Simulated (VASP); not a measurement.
# DyBe in VASP: a series of runs

Runs on DyBe. Level: PBE. Tasks: single point.

All numbers are computed with VASP 6.6.1; they aren't measurements. Logs are shortened: lines on timing, memory, paths and dates and some standing lists are left out, and cuts for length are marked.

**1. The cell of the first run**

The structure is hexagonal, space group P6_3/mmc (No. 194). Conventional cell: a = 4.768 Å, b = 4.768 Å, c = 4.029 Å, α = 90.00°, β = 90.00°, γ = 120.00°. Dy (site symmetry -6m2) has 12 Be at 2.93 to 4.09 Å and 8 Dy at 3.41 to 4.03 Å within 4.1 Å. Be (site symmetry -3m) has 2 Be at 2.01 Å within 2.7 Å.

The cell was generated, and may not be a known phase.

**2. Single point, PBE**

File INCAR:

```
PREC = Accurate
ENCUT = 600
EDIFF = 1E-6
ISMEAR = 0
SIGMA = 0.1
LREAL = F
LASPH = T
NELM = 200
ALGO = Normal
ISIF = 2
LWAVE = F
LCHARG = F
GGA = PE
NBANDS = 19
GGA_COMPAT = F
LMAXMIX = 6
```

File KPOINTS:

```
Automatic mesh
0
Gamma
  12 12 10
```

File POSCAR:

```
DyBe
1.0
    4.7684559879      0.0000000000      0.0000000000
   -2.3842279939      4.1296040223      0.0000000000
    0.0000000000      0.0000000000      4.0286544991
Dy Be
2 2
Direct
    0.3333333333      0.6666666667      0.2500000000
    0.6666666667      0.3333333333      0.7500000000
    0.0000000000      0.0000000000      0.0000000000
    0.0000000000      0.0000000000      0.5000000000
```

Potentials or basis: VASP PAW PBE potentials, release 64 (Dy_3, Be), 4f in core.

The run is started by

```
> cat potpaw_PBE.64/Dy_3/POTCAR potpaw_PBE.64/Be/POTCAR > POTCAR
> mpirun -np 1 vasp_std > vasp.out
```

OUTCAR:

```text
PREC = Accurate
   ENCUT = 600
   EDIFF = 1E-6
   ISMEAR = 0
   LREAL = F
   LASPH = T
   NELM = 200
   ISIF = 2
   GGA = PE

 ion  position               nearest neighbor table
   1  0.333  0.667  0.250-   3 2.93   4 2.93   3 2.93   4 2.93   3 2.93   4 2.93   2 3.41   2 3.41
                             2 3.41   2 3.41   2 3.41   2 3.41
   2  0.667  0.333  0.750-   3 2.93   4 2.93   3 2.93   4 2.93   3 2.93   4 2.93   1 3.41   1 3.41
                             1 3.41   1 3.41   1 3.41   1 3.41
   3  0.000  0.000  0.000-   4 2.01   4 2.01   1 2.93   2 2.93   1 2.93   2 2.93   2 2.93   1 2.93

   4  0.000  0.000  0.500-   3 2.01   3 2.01   1 2.93   2 2.93   1 2.93   2 2.93   2 2.93   1 2.93

  LATTYP: Found a hexagonal cell.
 ALAT       =     4.7684559879
 C/A-ratio  =     0.8448551291

  Lattice vectors:

 A1 = (   4.7684559879,   0.0000000000,   0.0000000000)
 A2 = (  -2.3842279939,   4.1296040223,   0.0000000000)
 A3 = (   0.0000000000,   0.0000000000,   4.0286544991)

Analysis of symmetry for initial positions (statically):
=====================================================================
 Subroutine PRICEL returns:
 Original cell was already a primitive cell.

 Routine SETGRP: Setting up the symmetry group for a
 hexagonal supercell.

 Subroutine GETGRP returns: Found 24 space group operations
 (whereof 12 operations were pure point group operations)
 out of a pool of 24 trial point group operations.

The static configuration has the point symmetry D_3d.
 The point group associated with its full space group is D_6h.

Analysis of symmetry for dynamics (positions and initial velocities):
=====================================================================
 Subroutine PRICEL returns:
 Original cell was already a primitive cell.

 Routine SETGRP: Setting up the symmetry group for a
 hexagonal supercell.

 Subroutine GETGRP returns: Found 24 space group operations
 (whereof 12 operations were pure point group operations)
 out of a pool of 24 trial point group operations.

The dynamic configuration has the point symmetry D_3d.
 The point group associated with its full space group is D_6h.

 Subroutine INISYM returns: Found 24 space group operations
 (whereof 12 operations are pure point group operations),
 and found     1 'primitive' translations

----------------------------------------------------------------------------------------

                                     Primitive cell

  volume of cell :      79.3316

  direct lattice vectors                    reciprocal lattice vectors
     4.768455988  0.000000000  0.000000000     0.209711488  0.121076984  0.000000000
    -2.384227994  4.129604022  0.000000000     0.000000000  0.242153968  0.000000000
     0.000000000  0.000000000  4.028654499     0.000000000  0.000000000  0.248221832

  length of vectors
     4.768455988  4.768455988  4.028654499     0.242153968  0.242153968  0.248221832

  position of ions in fractional coordinates (direct lattice)
     0.333333333  0.666666667  0.250000000
     0.666666667  0.333333333  0.750000000
     0.000000000  0.000000000  0.000000000
     0.000000000  0.000000000  0.500000000

  ion indices of the primitive-cell ions
   primitive index   ion index
                 1           1
                 2           2
                 3           3
                 4           4

----------------------------------------------------------------------------------------

 KPOINTS: Automatic mesh

Automatic generation of k-mesh.
 Grid dimensions read from file:
 generate k-points for:   12   12   10

 Generating k-lattice:

  Cartesian coordinates                     Fractional coordinates (reciprocal lattice)
     0.017475957  0.010089749  0.000000000     0.083333333  0.000000000  0.000000000
     0.000000000  0.020179497  0.000000000     0.000000000  0.083333333  0.000000000
     0.000000000  0.000000000  0.024822183     0.000000000  0.000000000  0.100000000

  Length of vectors
     0.020179497  0.020179497  0.024822183

  Shift w.r.t. Gamma in fractional coordinates (k-lattice)
     0.000000000  0.000000000  0.000000000

 Subroutine IBZKPT returns following result:
 ===========================================

 Found    114 irreducible k-points:

 Following reciprocal coordinates:
            Coordinates               Weight
  0.000000  0.000000  0.000000      1.000000
  0.083333  0.000000  0.000000      6.000000
  0.166667 -0.000000  0.000000      6.000000
  0.250000 -0.000000  0.000000      6.000000
  0.333333  0.000000  0.000000      6.000000
  0.416667  0.000000  0.000000      6.000000
[... 16 lines left out ...]
  0.250000 -0.000000  0.100000     12.000000
  0.333333  0.000000  0.100000     12.000000
 [... further k-points ...]
   k-points           NKPTS =    114   k-points in BZ     NKDIM =    114   number of bands    NBANDS=     19
   number of dos      NEDOS =    301   number of ions     NIONS =      4
   total plane-waves  NPLWV =  51200
   dimension x,y,z NGX =    40 NGY =   40 NGZ =   32
   dimension x,y,z NGXF=    80 NGYF=   80 NGZF=   64
   ions per type =               2   2
   NGX,Y,Z   is equivalent  to a cutoff of  13.95, 13.95, 13.21 a.u.
   NGXF,Y,Z  is equivalent  to a cutoff of  27.89, 27.89, 26.41 a.u.
 SYSTEM =  unknown system
   PREC   = accura    normal or accurate (medium, high low for compatibility)
   ISTART =      0    job   : 0-new  1-cont  2-samecut
   ICHARG =      2    charge: 1-file 2-atom 10-const
   ISPIN  =      1    spin polarized calculation?
   LNONCOLLINEAR =      F non collinear calculations
   LSORBIT =      F    spin-orbit coupling
   LASPH  =      T    aspherical Exc in radial PAW
   ENCUT  =  600.0 eV  44.10 Ry    6.64 a.u.   9.52  9.52  8.05*2*pi/ulx,y,z
   NELM   =    200;   NELMIN=  2; NELMDL= -5     # of ELM steps
   EDIFF  = 0.1E-05   stopping-criterion for ELM
   LREAL  =      F    real-space projection
   EDIFFG = 0.1E-04   stopping-criterion for IOM
   NSW    =      0    number of steps for IOM
   IBRION =     -1    ionic relax: 0-MD 1-quasi-New 2-CG
   NFREE  =      0    steps in history (QN), initial steepest desc. (CG)
   ISIF   =      2    stress and relaxation
   ISYM   =      2    0-nonsym 1-usesym 2-fastsym
   POTIM  = 0.5000    time-step for ionic-motion
   TEBEG  =    0.0;   TEEND  =   0.0 temperature during run
   PSTRESS=    0.0 pullay stress
   NELECT =      22.0000    total number of electrons
   NUPDOWN=      -1.0000    fix difference up-down
   EMIN   =  10.00;   EMAX   =-10.00  energy-range for DOS
   EFERMI =   0.00;   METHOD = LEGACY
   ISMEAR =     0;   SIGMA  =   0.10  broadening in eV -4-tet -1-fermi 0-gaus
   EFERMI_NEDOS =   21; number of points for ismear=-14 and -15
   IALGO  =     38    algorithm
   IMIX   =      4    mixing-type and parameters
     AMIX     =   0.40;   BMIX     =  1.00
     AMIX_MAG =   1.60;   BMIX_MAG =  1.00
  volume/ion in A,a.u.               =      19.83       133.84
  Fermi-wavevector in a.u.,A,eV,Ry     =   1.067580  2.017433 15.506920  1.139726
  Thomas-Fermi vector in A             =   2.203201
   LORBIT       =      0    0 simple, 1 ext, 2 COOP (PROOUT), +10 PAW based schemes
   GGA     = PE    functional components
   LHFCALC =     F    Hartree Fock is set to
   AEXX    =    0.0000 exact exchange contribution
   IVDW    =     0    specifies the selected vdW correction
   LEPSILON=     F    determine dielectric tensor
   LRPA    =     F    only Hartree local field effects (RPA)
 non-spin polarized calculation
 Gauss-broadening in eV      SIGMA  =   0.10
  energy-cutoff  :      600.00
  volume of cell :       79.33
 maximum number of plane-waves:      2698
 NGX is ok and might be reduce to    40
   NGX = 19   NGY = 19   NGZ = 17

 number of electron      22.0000000 magnetization

 Free energy of the ion-electron system (eV)
  ---------------------------------------------------
  ext. energy  EPLUGINS =         0.00000000
  ---------------------------------------------------
  free energy    TOTEN  =       -16.36012417 eV

  energy without entropy =      -16.34597897  energy(sigma->0) =      -16.35305157

 E-fermi :   3.4830     XC(G=0): -10.0363

 val. band max:        3.4812012045   @ k =   0.3333   0.2500   0.3000
 cond. band min:       3.4853894100   @ k =   0.1667  -0.0000   0.2000
 fundamental gap:      0.0041882055
 Fermi energy:         3.4829740590

 k-point     1 :       0.0000    0.0000    0.0000
  band No.  band energies     occupation
      1     -19.7958      2.00000
      2     -19.7498      2.00000
      3     -19.7498      2.00000
      4     -19.3790      2.00000
      5     -19.3786      2.00000
      6     -19.3786      2.00000
[... 11 lines left out ...]
     18       7.0578      0.00000
     19       7.5218      0.00000

 k-point     2 :       0.0833    0.0000    0.0000
  band No.  band energies     occupation
      1     -19.7897      2.00000
      2     -19.7552      2.00000
      3     -19.7484      2.00000
      4     -19.3854      2.00000
      5     -19.3842      2.00000
      6     -19.3740      2.00000
[... 11 lines left out ...]
     18       7.2526      0.00000
     19       7.9997      0.00000

 k-point     3 :       0.1667   -0.0000    0.0000
  band No.  band energies     occupation
      1     -19.7717      2.00000
      2     -19.7692      2.00000
      3     -19.7443      2.00000
      4     -19.4040      2.00000
      5     -19.3997      2.00000
      6     -19.3619      2.00000
[... 11 lines left out ...]
     18       7.7128      0.00000
     19       8.8100      0.00000

 k-point     4 :       0.2500   -0.0000    0.0000
  band No.  band energies     occupation
      1     -19.7870      2.00000
      2     -19.7436      2.00000
      3     -19.7378      2.00000
      4     -19.4328      2.00000
      5     -19.4217      2.00000
      6     -19.3467      2.00000
[... 407 lines left out ...]
     18       8.1111      0.00000
     19       8.6540      0.00000

 k-point    23 :       0.2500   -0.0000    0.1000
  band No.  band energies     occupation
      1     -19.7953      2.00000
      2     -19.7757      2.00000
      3     -19.6801      2.00000
      4     -19.5006      2.00000
      5     -19.3779      2.00000
      6     -19.3568      2.00000
[... 11 lines left out ...]
     18       8.5951      0.00000
     19       8.6932      0.00000

 k-point    24 :       0.3333    0.0000    0.1000
  band No.  band energies     occupation
      1     -19.7916      2.00000
      2     -19.7877      2.00000
      3     -19.6489      2.00000
      4     -19.5408      2.00000
      5     -19.3918      2.00000
      6     -19.3435      2.00000
[... 11 lines left out ...]
     18       7.9865      0.00000
     19       9.1408      0.00000

 [... further k-points ...]
[... 5 lines left out ...]
  --------------------------------------------------------------------------------------
  -------------------------------------------------------------------------------------
  Total        0.1197160      0.1197160      0.1040579      0.0000000     -0.0000000      0.0000000
  in kB        2.4177794      2.4177794      2.1015486      0.0000000     -0.0000000      0.0000000
  external PRESSURE =       2.3123692 kB  Pullay stress =       0.0000000 kB

 VOLUME and BASIS-vectors are now :
 -----------------------------------------------------------------------------
  energy-cutoff  :      600.00
  volume of cell :       79.33
      direct lattice vectors                 reciprocal lattice vectors
     4.768455988  0.000000000  0.000000000     0.209711488  0.121076984  0.000000000
    -2.384227994  4.129604022  0.000000000     0.000000000  0.242153968  0.000000000
     0.000000000  0.000000000  4.028654499     0.000000000  0.000000000  0.248221832

 POSITION                                       TOTAL-FORCE (eV/Angst)
 -----------------------------------------------------------------------------------
     -0.00000      2.75307      1.00716        -0.000000      0.000000      0.000000
      2.38423      1.37653      3.02149         0.000000      0.000000      0.000000
      0.00000      0.00000      0.00000         0.000000      0.000000      0.000000
      0.00000      0.00000      2.01433         0.000000      0.000000      0.000000
 -----------------------------------------------------------------------------------
    total drift:                               -0.000000      0.000000     -0.000000

  FREE ENERGIE OF THE ION-ELECTRON SYSTEM (eV)
  ---------------------------------------------------
  free  energy   TOTEN  =       -16.3601241740 eV

  energy  without entropy=      -16.3459789715  energy(sigma->0) =      -16.35305157
```

Wall time 85 s (1 thread of Intel Xeon 6975P-C (Granite Rapids), shared host); peak memory 0.35 GiB.

What came out:

```yaml
Free_energy: -16.3601 eV
Pressure: 0.2 GPa
Band_gap_on_the_k_mesh: zero (bands 11 and 12 overlap by 2.43 eV)
```

Levels at points of the mesh, in eV from the Fermi level:
```
           k point  band 7  band 8  band 9  band 10  band 11  band 12  band 13  band 14  band 15  band 16
(0.00, 0.00, 0.00)   -6.48   -2.14   -1.70    -1.70     1.16     1.83     1.83     1.88     1.94     1.94
(0.50, 0.00, 0.00)   -4.74   -3.57   -1.24    -0.55    -0.40     0.78     0.78     1.83     2.21     2.49
(0.00, 0.00, 0.50)   -4.31   -4.31   -1.12    -1.12    -1.12    -1.12     3.90     3.90     3.90     3.90
(0.50, 0.00, 0.50)   -3.72   -3.72   -0.93    -0.93    -0.01    -0.01     1.43     1.43     2.17     2.17
```

Caveat: spin-orbit coupling is left out, which moves the levels of the heavy elements; the 4f electrons are frozen in the core, so they carry no moment and show no levels.

(Part 1 of 2 ends here.)

The gap in the log of VASP goes by the Fermi energy; the results here count the filled bands.